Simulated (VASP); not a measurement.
# Nb2P5 (Pnma) in VASP: a series of runs

Nb2P5 is run at these levels: PBEsol; tasks: single point.

Everything below comes from runs of VASP 6.6.1. Logs are shortened: lines on timing, memory, paths and dates and some standing lists are left out, and cuts for length are marked.

### Step 1. The cell of the first run

It takes space group Pnma (No. 62, orthorhombic). Conventional cell: a = 16.431 Å, b = 3.214 Å, c = 7.729 Å, α = 90.00°, β = 90.00°, γ = 90.00°. Within 3.3 Å of Nb (site symmetry m) lie 8 P at 2.43 to 2.60 Å and 3 Nb at 2.93 to 3.21 Å. Nb (site symmetry m) has 8 P at 2.45 to 2.62 Å and 3 Nb at 2.93 to 3.21 Å within 3.3 Å. Within 3.6 Å of P (site symmetry m) lie 5 Nb at 2.56 to 2.62 Å and 10 P at 2.81 to 3.53 Å. Within 3.7 Å of P (site symmetry m) lie 5 Nb at 2.55 to 2.60 Å and 11 P at 2.81 to 3.62 Å. P (site symmetry m) has 3 P at 2.14 to 2.19 Å and 1 Nb at 2.45 Å within 2.8 Å. P (site symmetry m) has 2 P at 2.14 to 2.17 Å and 2 Nb at 2.43 Å within 2.8 Å. P (site symmetry m) has 3 P at 2.17 to 2.54 Å and 3 Nb at 2.51 to 2.52 Å within 2.9 Å.

### Step 2. Single point, PBEsol (14.57 Å³/atom)

Input file INCAR:

```
  ALGO = Normal
  EDIFF = 1E-7
  ENCUT = 520
  GGA = PS
  ISIF = 2
  ISMEAR = 0
  LASPH = T
  LCHARG = T
  LELF = T
  LREAL = Auto
  LUSENCCL = F
  LVHAR = T
  LWAVE = F
  NBANDS = 122
  NELM = 80
  PREC = Accurate
  SIGMA = 0.1
```

Input file KPOINTS:

```
k-points
0
Gamma
  2 10 6
```

Input file POSCAR:

```
Nb2P5
1.0
   16.4308024286      0.0000000000      0.0000000000
    0.0000000000      3.2135760826      0.0000000000
    0.0000000000      0.0000000000      7.7286058109
Nb P
8 20
Direct
    0.7735559836      0.2500000000      0.3277832955
    0.2264440164      0.7500000000      0.6722167045
    0.7264440164      0.7500000000      0.8277832955
    0.2735559836      0.2500000000      0.1722167045
    0.5953840713      0.2500000000      0.3355943640
    0.4046159287      0.7500000000      0.6644056360
    0.9046159287      0.7500000000      0.8355943640
    0.0953840713      0.2500000000      0.1644056360
    0.6846437084      0.7500000000      0.1474545171
    0.3153562916      0.2500000000      0.8525454829
    0.8153562916      0.2500000000      0.6474545171
    0.1846437084      0.7500000000      0.3525454829
    0.8160448475      0.2500000000      0.0108519898
    0.1839551525      0.7500000000      0.9891480102
    0.6839551525      0.7500000000      0.5108519898
    0.3160448475      0.2500000000      0.4891480102
    0.0408057515      0.2500000000      0.4588147337
    0.9591942485      0.7500000000      0.5411852663
    0.4591942485      0.7500000000      0.9588147337
    0.5408057515      0.2500000000      0.0411852663
    0.3842854112      0.7500000000      0.1849938084
    0.6157145888      0.2500000000      0.8150061916
    0.1157145888      0.2500000000      0.6849938084
    0.8842854112      0.7500000000      0.3150061916
    0.9788251275      0.7500000000      0.1193350013
    0.0211748725      0.2500000000      0.8806649987
    0.5211748725      0.2500000000      0.6193350013
    0.4788251275      0.7500000000      0.3806649987
```

Potentials or basis: VASP PAW PBE potentials, release 64 (Nb_sv, P).

The run is started by

```
> cat potpaw_PBE.64/Nb_sv/POTCAR potpaw_PBE.64/P/POTCAR > POTCAR
> mpirun -np 1 vasp_std > vasp.out
```

OUTCAR:

```text
EDIFF = 1E-7
   ENCUT = 520
   GGA = PS
   ISIF = 2
   ISMEAR = 0
   LASPH = T
   LREAL = Auto
   NELM = 80
   PREC = Accurate

 ion  position               nearest neighbor table
   1  0.774  0.250  0.328-  24 2.43  24 2.43  13 2.55  11 2.56   9 2.58   9 2.58  15 2.60  15 2.60
                             5 2.93
   2  0.226  0.750  0.672-  23 2.43  23 2.43  14 2.55  12 2.56  10 2.58  10 2.58  16 2.60  16 2.60
                             6 2.93
   3  0.726  0.750  0.828-  22 2.43  22 2.43  15 2.55   9 2.56  11 2.58  11 2.58  13 2.60  13 2.60
                             7 2.93
   4  0.274  0.250  0.172-  21 2.43  21 2.43  16 2.55  10 2.56  12 2.58  12 2.58  14 2.60  14 2.60
                             8 2.93
   5  0.595  0.250  0.336-  20 2.45  27 2.51  28 2.52  28 2.52  15 2.56  15 2.56   9 2.62   9 2.62
                             1 2.93
   6  0.405  0.750  0.664-  19 2.45  28 2.51  27 2.52  27 2.52  16 2.56  16 2.56  10 2.62  10 2.62
                             2 2.93
   7  0.905  0.750  0.836-  18 2.45  25 2.51  26 2.52  26 2.52  13 2.56  13 2.56  11 2.62  11 2.62
                             3 2.93
   8  0.095  0.250  0.164-  17 2.45  26 2.51  25 2.52  25 2.52  14 2.56  14 2.56  12 2.62  12 2.62
                             4 2.93
   9  0.685  0.750  0.147-   3 2.56   1 2.58   1 2.58   5 2.62   5 2.62  15 2.81  13 2.89  13 2.89

  10  0.315  0.250  0.853-   4 2.56   2 2.58   2 2.58   6 2.62   6 2.62  16 2.81  14 2.89  14 2.89

  11  0.815  0.250  0.647-   1 2.56   3 2.58   3 2.58   7 2.62   7 2.62  13 2.81  15 2.89  15 2.89

  12  0.185  0.750  0.353-   2 2.56   4 2.58   4 2.58   8 2.62   8 2.62  14 2.81  16 2.89  16 2.89

  13  0.816  0.250  0.011-   1 2.55   7 2.56   7 2.56   3 2.60   3 2.60  11 2.81   9 2.89   9 2.89

  14  0.184  0.750  0.989-   2 2.55   8 2.56   8 2.56   4 2.60   4 2.60  12 2.81  10 2.89  10 2.89

  15  0.684  0.750  0.511-   3 2.55   5 2.56   5 2.56   1 2.60   1 2.60   9 2.81  11 2.89  11 2.89

  16  0.316  0.250  0.489-   4 2.55   6 2.56   6 2.56   2 2.60   2 2.60  10 2.81  12 2.89  12 2.89

  17  0.041  0.250  0.459-  23 2.14  18 2.19  18 2.19   8 2.45
  18  0.959  0.750  0.541-  24 2.14  17 2.19  17 2.19   7 2.45
  19  0.459  0.750  0.959-  21 2.14  20 2.19  20 2.19   6 2.45
  20  0.541  0.250  0.041-  22 2.14  19 2.19  19 2.19   5 2.45
  21  0.384  0.750  0.185-  19 2.14  28 2.17   4 2.43   4 2.43
  22  0.616  0.250  0.815-  20 2.14  27 2.17   3 2.43   3 2.43
  23  0.116  0.250  0.685-  17 2.14  26 2.17   2 2.43   2 2.43
  24  0.884  0.750  0.315-  18 2.14  25 2.17   1 2.43   1 2.43
  25  0.979  0.750  0.119-  24 2.17   7 2.51   8 2.52   8 2.52  26 2.54  26 2.54
  26  0.021  0.250  0.881-  23 2.17   8 2.51   7 2.52   7 2.52  25 2.54  25 2.54
  27  0.521  0.250  0.619-  22 2.17   5 2.51   6 2.52   6 2.52  28 2.54  28 2.54
  28  0.479  0.750  0.381-  21 2.17   6 2.51   5 2.52   5 2.52  27 2.54  27 2.54

  LATTYP: Found a simple orthorhombic cell.
 ALAT       =     3.2135760826
 B/A-ratio  =     2.4049861003
 C/A-ratio  =     5.1129340044

  Lattice vectors:

 A1 = (   0.0000000000,   3.2135760826,   0.0000000000)
 A2 = (   0.0000000000,   0.0000000000,   7.7286058109)
 A3 = (  16.4308024286,   0.0000000000,   0.0000000000)

Analysis of symmetry for initial positions (statically):
=====================================================================
 Subroutine PRICEL returns:
 Original cell was already a primitive cell.

 Routine SETGRP: Setting up the symmetry group for a
 simple orthorhombic supercell.

 Subroutine GETGRP returns: Found  8 space group operations
 (whereof  2 operations were pure point group operations)
 out of a pool of  8 trial point group operations.

The static configuration has the point symmetry S_2 .
 The point group associated with its full space group is D_2h.

Analysis of symmetry for dynamics (positions and initial velocities):
=====================================================================
 Subroutine PRICEL returns:
 Original cell was already a primitive cell.

 Routine SETGRP: Setting up the symmetry group for a
 simple orthorhombic supercell.

 Subroutine GETGRP returns: Found  8 space group operations
 (whereof  2 operations were pure point group operations)
 out of a pool of  8 trial point group operations.

The dynamic configuration has the point symmetry S_2 .
 The point group associated with its full space group is D_2h.

 Subroutine INISYM returns: Found  8 space group operations
 (whereof  2 operations are pure point group operations),
 and found     1 'primitive' translations

----------------------------------------------------------------------------------------

                                     Primitive cell

  volume of cell :     408.0830

  direct lattice vectors                    reciprocal lattice vectors
    16.430802429  0.000000000  0.000000000     0.060861300  0.000000000  0.000000000
     0.000000000  3.213576083  0.000000000     0.000000000  0.311179812  0.000000000
     0.000000000  0.000000000  7.728605811     0.000000000  0.000000000  0.129389443

  length of vectors
    16.430802429  3.213576083  7.728605811     0.060861300  0.311179812  0.129389443

  position of ions in fractional coordinates (direct lattice)
     0.773555984  0.250000000  0.327783295
     0.226444016  0.750000000  0.672216705
     0.726444016  0.750000000  0.827783295
     0.273555984  0.250000000  0.172216705
     0.595384071  0.250000000  0.335594364
     0.404615929  0.750000000  0.664405636
[... 20 lines left out ...]
     0.521174872  0.250000000  0.619335001
     0.478825128  0.750000000  0.380664999

  ion indices of the primitive-cell ions
   primitive index   ion index
                 1           1
                 2           2
                 3           3
                 4           4
                 5           5
                 6           6
[... 20 lines left out ...]
                27          27
                28          28

----------------------------------------------------------------------------------------

 KPOINTS: k-points

Automatic generation of k-mesh.
 Grid dimensions read from file:
 generate k-points for:    2   10    6

 Generating k-lattice:

  Cartesian coordinates                     Fractional coordinates (reciprocal lattice)
     0.030430650  0.000000000  0.000000000     0.500000000  0.000000000  0.000000000
     0.000000000  0.031117981  0.000000000     0.000000000  0.100000000  0.000000000
     0.000000000  0.000000000  0.021564907     0.000000000  0.000000000  0.166666667

  Length of vectors
     0.030430650  0.031117981  0.021564907

  Shift w.r.t. Gamma in fractional coordinates (k-lattice)
     0.000000000  0.000000000  0.000000000

 Subroutine IBZKPT returns following result:
 ===========================================

 Found     48 irreducible k-points:

 Following reciprocal coordinates:
            Coordinates               Weight
  0.000000  0.000000  0.000000      1.000000
  0.500000  0.000000  0.000000      1.000000
  0.000000  0.100000  0.000000      2.000000
  0.500000  0.100000  0.000000      2.000000
  0.000000  0.200000  0.000000      2.000000
  0.500000  0.200000  0.000000      2.000000
[... 16 lines left out ...]
  0.000000  0.500000  0.166667      2.000000
  0.500000  0.500000  0.166667      2.000000
 [... further k-points ...]
   k-points           NKPTS =     48   k-points in BZ     NKDIM =     48   number of bands    NBANDS=    122
   number of dos      NEDOS =    301   number of ions     NIONS =     28
   total plane-waves  NPLWV = 181440
   dimension x,y,z NGX =   126 NGY =   24 NGZ =   60
   dimension x,y,z NGXF=   252 NGYF=   48 NGZF=  120
   ions per type =               8  20
   NGX,Y,Z   is equivalent  to a cutoff of  12.75, 12.42, 12.91 a.u.
   NGXF,Y,Z  is equivalent  to a cutoff of  25.50, 24.83, 25.81 a.u.
 SYSTEM =  unknown system
   PREC   = accura    normal or accurate (medium, high low for compatibility)
   ISTART =      0    job   : 0-new  1-cont  2-samecut
   ICHARG =      2    charge: 1-file 2-atom 10-const
   ISPIN  =      1    spin polarized calculation?
   LNONCOLLINEAR =      F non collinear calculations
   LSORBIT =      F    spin-orbit coupling
   LASPH  =      T    aspherical Exc in radial PAW
   ENCUT  =  520.0 eV  38.22 Ry    6.18 a.u.  30.55  5.98 14.37*2*pi/ulx,y,z
   NELM   =     80;   NELMIN=  2; NELMDL= -5     # of ELM steps
   EDIFF  = 0.1E-06   stopping-criterion for ELM
   LREAL  =      T    real-space projection
   EDIFFG = 0.1E-05   stopping-criterion for IOM
   NSW    =      0    number of steps for IOM
   IBRION =     -1    ionic relax: 0-MD 1-quasi-New 2-CG
   NFREE  =      0    steps in history (QN), initial steepest desc. (CG)
   ISIF   =      2    stress and relaxation
   ISYM   =      2    0-nonsym 1-usesym 2-fastsym
   POTIM  = 0.5000    time-step for ionic-motion
   TEBEG  =    0.0;   TEEND  =   0.0 temperature during run
   PSTRESS=    0.0 pullay stress
   NELECT =     204.0000    total number of electrons
   NUPDOWN=      -1.0000    fix difference up-down
   EMIN   =  10.00;   EMAX   =-10.00  energy-range for DOS
   EFERMI =   0.00;   METHOD = LEGACY
   ISMEAR =     0;   SIGMA  =   0.10  broadening in eV -4-tet -1-fermi 0-gaus
   EFERMI_NEDOS =   21; number of points for ismear=-14 and -15
   IALGO  =     38    algorithm
   IMIX   =      4    mixing-type and parameters
     AMIX     =   0.40;   BMIX     =  1.00
     AMIX_MAG =   1.60;   BMIX_MAG =  1.00
  volume/ion in A,a.u.               =      14.57        98.35
  Fermi-wavevector in a.u.,A,eV,Ry     =   1.299278  2.455279 22.968308  1.688123
  Thomas-Fermi vector in A             =   2.430552
   LORBIT       =      0    0 simple, 1 ext, 2 COOP (PROOUT), +10 PAW based schemes
   GGA     = PS    functional components
   LHFCALC =     F    Hartree Fock is set to
   AEXX    =    0.0000 exact exchange contribution
   IVDW    =     0    specifies the selected vdW correction
   LEPSILON=     F    determine dielectric tensor
   LRPA    =     F    only Hartree local field effects (RPA)
 non-spin polarized calculation
 Gauss-broadening in eV      SIGMA  =   0.10
  energy-cutoff  :      520.00
  volume of cell :      408.08
 maximum number of plane-waves:     11056
 NGX is ok and might be reduce to   126

 number of electron     203.9999985 magnetization

 Free energy of the ion-electron system (eV)
  ---------------------------------------------------
  ext. energy  EPLUGINS =         0.00000000
  ---------------------------------------------------
  free energy    TOTEN  =      -220.97050899 eV

  energy without entropy =     -220.92159253  energy(sigma->0) =     -220.94605076

 E-fermi :  11.2884     XC(G=0): -12.0517

 val. band max:       11.2838639669   @ k =   0.5000   0.3000   0.1667
 cond. band min:      11.3002492417   @ k =   0.0000   0.3000   0.5000
 fundamental gap:      0.0163852749
 Fermi energy:        11.2884049877

 k-point     1 :       0.0000    0.0000    0.0000
  band No.  band energies     occupation
      1     -43.6562      2.00000
      2     -43.6559      2.00000
      3     -43.6555      2.00000
      4     -43.6552      2.00000
      5     -43.5682      2.00000
      6     -43.5682      2.00000
[... 106 lines left out ...]
    113      12.5139      0.00000
    114      12.6156      0.00000
[... 2689 lines left out ...]
    113      13.3126      0.00000
    114      13.3126      0.00000

 [... further k-points ...]

 [bands above 114 left out]

------------------------ aborting loop because EDIFF is reached ----------------------------------------

  FORCE on cell =-STRESS in cart. coord.  units (eV):
  Direction    XX          YY          ZZ          XY          YZ          ZX
  --------------------------------------------------------------------------------------
  -------------------------------------------------------------------------------------
  Total       26.9172447     27.0923935     26.9720149      0.0000000      0.0000000      0.0000000
  in kB      105.6799667    106.3676196    105.8950002      0.0000000      0.0000000      0.0000000
  external PRESSURE =     105.9808622 kB  Pullay stress =       0.0000000 kB

 VOLUME and BASIS-vectors are now :
 -----------------------------------------------------------------------------
  energy-cutoff  :      520.00
  volume of cell :      408.08
      direct lattice vectors                 reciprocal lattice vectors
    16.430802429  0.000000000  0.000000000     0.060861300  0.000000000  0.000000000
     0.000000000  3.213576083  0.000000000     0.000000000  0.311179812  0.000000000
     0.000000000  0.000000000  7.728605811     0.000000000  0.000000000  0.129389443

 POSITION                                       TOTAL-FORCE (eV/Angst)
 -----------------------------------------------------------------------------------
     12.71015      0.80339      2.53331        -0.006019      0.000000     -0.002556
      3.72066      2.41018      5.19530         0.006019     -0.000000      0.002556
     11.93606      2.41018      6.39761         0.006019     -0.000000     -0.002556
      4.49474      0.80339      1.33100        -0.006019     -0.000000      0.002556
      9.78264      0.80339      2.59368         0.005998      0.000000      0.001453
      6.64816      2.41018      5.13493        -0.005998      0.000000     -0.001453
[... 20 lines left out ...]
      8.56332      0.80339      4.78660         0.006677      0.000000      0.008365
      7.86748      2.41018      2.94201        -0.006677      0.000000     -0.008365
 -----------------------------------------------------------------------------------
    total drift:                                0.000000      0.000000     -0.000000

  FREE ENERGIE OF THE ION-ELECTRON SYSTEM (eV)
  ---------------------------------------------------
  free  energy   TOTEN  =      -220.9705089867 eV

  energy  without entropy=     -220.9215925338  energy(sigma->0) =     -220.94605076
```

Wall time 9.2 min (1 × NVIDIA H100 80GB with 1 thread of AMD EPYC 7R13 (Zen 3), shared host); peak memory 2.4 GiB.

What came out:

```yaml
Free_energy: -220.9705 eV
Pressure: 10.6 GPa
Largest_force: 0.020 eV/Å
Band_gap_on_the_k_mesh: zero (bands 102 and 103 overlap by 0.59 eV)
```

Forces in eV/Å, atoms in the order of the input:
```
Nb  -0.006  0.000 -0.003
Nb   0.006  0.000  0.003
Nb   0.006  0.000 -0.003
Nb  -0.006  0.000  0.003
Nb   0.006  0.000  0.001
Nb  -0.006  0.000 -0.001
Nb  -0.006  0.000  0.001
Nb   0.006  0.000 -0.001
P    0.004  0.000  0.010
P   -0.004  0.000 -0.010
P   -0.004  0.000  0.010
P    0.004  0.000 -0.010
P   -0.001  0.000 -0.012
P    0.001  0.000  0.012
P    0.001  0.000 -0.012
P   -0.001  0.000  0.012
P   -0.009  0.000  0.018
P    0.009  0.000 -0.018
P    0.009  0.000  0.018
P   -0.009  0.000 -0.018
P    0.009  0.000 -0.015
P   -0.009  0.000  0.015
P   -0.009  0.000 -0.015
P    0.009  0.000  0.015
P   -0.007  0.000  0.008
P    0.007  0.000 -0.008
P    0.007  0.000  0.008
P   -0.007  0.000 -0.008
```

Levels at points of the mesh, in eV from the Fermi level:
```tsv
k point	band 100	band 101	band 102	band 103	band 104	band 105
(0.00, 0.00, 0.00)	-0.50	-0.28	0.02	0.12	0.34	0.46
(0.50, 0.00, 0.00)	-0.72	-0.26	-0.26	0.28	0.28	0.50
(0.00, 0.50, 0.00)	-1.92	-0.14	-0.14	0.52	0.52	0.76
(0.50, 0.50, 0.00)	-1.97	0.22	0.22	0.22	0.22	0.99
(0.00, 0.00, 0.50)	-0.87	-0.20	-0.20	0.09	0.09	0.50
(0.50, 0.00, 0.50)	-0.76	-0.40	-0.40	0.35	0.35	0.46
(0.00, 0.50, 0.50)	-1.84	-0.46	-0.46	0.30	0.30	0.35
(0.50, 0.50, 0.50)	-1.92	0.07	0.07	0.07	0.07	0.37
```

Caveat: the cell stands under pressure; the PAW data sets were made with another functional, which shifts forces and pressure a little.

[end of part 1 of 3]

The gap in the log of VASP goes by the Fermi energy; the results here count the filled bands.